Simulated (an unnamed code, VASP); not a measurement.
**Two plane-wave programs on Na2PS**

```xyz
4
Lattice="3.2069 0.0000 0.0000 -1.6035 2.7773 0.0000 0.0000 0.0000 10.4249" Properties=species:S:1:pos:R:3 pbc="T T T"
Na    0.0000    0.0000    7.7630
Na    0.0000    0.0000    2.6619
P     0.0000    0.0000    0.0000
S     0.0000    0.0000    5.2125
```

Alike in both runs: functional PBE; k mesh 6 × 6 × 4; occupations gaussian, width 0.1 eV; no spin polarisation.

The unnamed code relaxed the structure, and its values are those at the end. VASP's run is a single point on that final structure, the one shown.

```csv
,VASP,unnamed code
version,VASP 6.6.1,unnamed code
potentials or method,"VASP PAW PBE potentials, release 64 (Na_pv, P, S)","scalar-relativistic, plane waves, PAW"
plane-wave cutoff (eV),520,420
valence electrons in the cell,25,29
```

```csv
,VASP,unnamed code,unnamed code less VASP
gap on the k mesh at the Fermi level (eV),none,none,-
pressure (GPa),0.1,0.1,-0.04
```

A gap of «none» marks a metal or a gap that the smearing closes. VASP's potentials hold 25 valence electrons a cell and the unnamed code's 29, so a difference there can come from the potentials and not from the codes.

The k mesh is coarse, so the values compare programs but aren't converged.

Run times:

|  | unnamed code | VASP |
| --- | --- | --- |
| wall time | 137 s | not given |
| run on | 1 thread | 1 core |
| processor | Arm Neoverse V1 | virtual AMD Turin |
| launch command | `dft run input.yaml --threads 1 --pin off --max-ram 2048MiB --backend cpu --events-out ev --progress --plain --runs-dir out` | `mpirun -np 1 vasp_std > vasp.out` |

Each run was timed once on a shared host, so it is rough. The unnamed code's time covers its whole relaxation, of 35 steps. The unnamed code was a development build. These times show the scale of the cost.
